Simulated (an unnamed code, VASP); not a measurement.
# Two plane-wave programs on GaN

```
Ga N
1.0
    -3.21843    0.00000    0.00000
    -1.60921   -2.78724    0.00000
    -1.20691   -0.69681   10.48606
Ga N
4 4
Direct
  0.29438 0.29438 0.15582
  0.16938 0.16938 0.65582
  0.44021 0.44021 0.90582
  0.56521 0.56521 0.40582
  0.12229 0.12229 0.84418
  0.24729 0.24729 0.34418
  0.64312 0.64312 0.09418
  0.51812 0.51812 0.59418
```

Alike in both runs: task single point; functional PBE; k mesh 10 × 10 × 3; occupations gaussian, width 0.05 eV; no spin polarisation.

```csv
,VASP,unnamed code
version,VASP 6.6.1,unnamed code
potentials or method,"VASP PAW PBE potentials, release 64 (Ga_d, N), cutoff 520 eV","scalar-relativistic, plane waves, PAW"
valence electrons in the cell,72,72
```

```csv
,VASP,unnamed code,unnamed code less VASP
gap on the k mesh at the Fermi level (eV),1.10,1.09,-0.002
least direct gap on the mesh (eV),1.10,1.09,-0.002
pressure (GPa),-1.0,-1.1,-0.08
"traceless stress, the component that is largest in VASP (GPa)",3.39,3.41,+0.020
rms of the force components (eV/Å),0.297,0.297,0.0000
```

Atom by atom the forces differ by 0.003 eV/Å (rms over components).

How long it took:

- unnamed code: 14 s of wall time on 2 threads of an Arm Neoverse V1, started by `dft run input.yaml --threads 2 --pin off --max-ram 5120MiB --backend cpu --events-out ev --progress --plain --runs-dir out`.

Each run was timed once on a shared host, so it is rough. A time includes anything else that the run computed. The unnamed code was a development build.
